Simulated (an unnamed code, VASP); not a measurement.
## AlAs in VASP and in the unnamed code

Contents of POSCAR:

```
AlAs
1.0
    3.9497920000      0.0000000000      0.0000000000
    1.9969190000      3.2489050000      0.0000000000
    0.0000000000      0.0000000000     14.8284260000
Al As
2 2
Direct
    0.1570790000      0.1374610000      0.0874410000
    0.5406120000      0.4208710000      0.2913990000
    0.4938670000      0.4377730000      0.1320580000
    0.8989620000      0.7280880000      0.3442430000
```

The input INCAR.step1:

```
SYSTEM = AlAs
ALGO     = Normal         ! electronic algorithm
EDIFF    = 1E-5           ! SCF threshold, eV
ENCUT    = 440            ! plane-wave cutoff, eV
GGA      = PE             ! functional
GGA_COMPAT= .False.      
ISMEAR   = 0              ! smearing method
LASPH    = .True.         ! aspherical terms in the spheres
LCHARG   = .False.        ! write CHGCAR
LREAL    = .False.        ! projectors in reciprocal space
LWAVE    = .True.         ! write WAVECAR
NBANDS   = 16             ! bands
NELM     = 120            ! most SCF steps
NELMDL   = -8           
PREC     = Accurate       ! precision mode
SIGMA    = 0.2301         ! smearing width, eV
```

The input INCAR.step2:

```
SYSTEM = AlAs
ALGO     = Normal         ! electronic algorithm
EDIFF    = 1E-6           ! SCF threshold, eV
ENCUT    = 440            ! plane-wave cutoff, eV
GGA_COMPAT= .False.      
ISIF     = 2              ! what is computed and relaxed
ISMEAR   = 0              ! smearing method
ISTART   = 1            
LASPH    = .True.         ! aspherical terms in the spheres
LCHARG   = .True.         ! write CHGCAR
LELF     = .True.         ! ELF
LMIXTAU  = .True.       
LREAL    = .False.        ! projectors in reciprocal space
LVHAR    = .True.       
LWAVE    = .False.        ! write WAVECAR
METAGGA  = R2SCAN         ! meta-GGA
NBANDS   = 16             ! bands
NELM     = 120            ! most SCF steps
PREC     = Accurate       ! precision mode
SIGMA    = 0.2301         ! smearing width, eV
```

KPOINTS

```
k-points
0
Gamma
  5 6 1
  0 0 0
```

Input for the unnamed code:

```yaml
crystal:
  lattice:
    - [3.949792, 0.0, 0.0]
    - [1.996919, 3.248905, 0.0]
    - [0.0, 0.0, 14.828426]
  atoms:
    - { symbol: Al, position: [0.157079, 0.137461, 0.087441] }
    - { symbol: Al, position: [0.540612, 0.420871, 0.291399] }
    - { symbol: As, position: [0.493867, 0.437773, 0.132058] }
    - { symbol: As, position: [0.898962, 0.728088, 0.344243] }
kpoints:
  mp_grid: { grid: [5, 6, 1], shift: [0.0, 0.0, 0.0] }
magnetization:
  spin_polarized: false
scf:
  occupations: { method: gaussian, width: 0.2301 }
  lower_state_search: "off"
  max_iter: 200
hamiltonian:
  pseudopotentials: { kind: paw }
  xc: r2scan
basis:
  ecutwfc: 500
  fft_grid_basis: typed
output:
  forces: true
  stress: true
  eigenvalues: true
  bader: true
  populations: true
  elf: true
  write_potential: true
  volumetric_format: npy
  dos:
    e_range: [-12, 8]
    de: 0.05
    projected: { site_lists: { Al: [Al], As: [As] } }
    method: { smearing: { sigma: 0.1, scheme: gaussian } }
checkpoint:
  read: saved_state
```

Alike in both runs: task single point; functional r2SCAN; k mesh 5 × 6 × 1; occupations gaussian, width 0.2301 eV; no spin polarisation.

|  | VASP | unnamed code |
| --- | --- | --- |
| version | VASP 6.6.1 | unnamed code |
| potentials or method | VASP PAW PBE potentials, release 64 (Al, As) | PAW plane waves |
| plane-wave cutoff (eV) | 440 | 500 |
| valence electrons in the cell | 16 | 36 |

```csv
,VASP,unnamed code,unnamed code less VASP
rms of the force components (eV/Å),0.828,0.829,+0.0009
```

VASP's potentials were made for PBE, not for r2SCAN. Atom by atom the forces differ by 0.006 eV/Å (rms over components). VASP's potentials hold 16 valence electrons a cell and the unnamed code's 36, so a difference there can come from the potentials and not from the codes. The unnamed code's warnings: xc potential rough in thin density.

The k mesh is coarse, so the values compare programs but aren't converged.
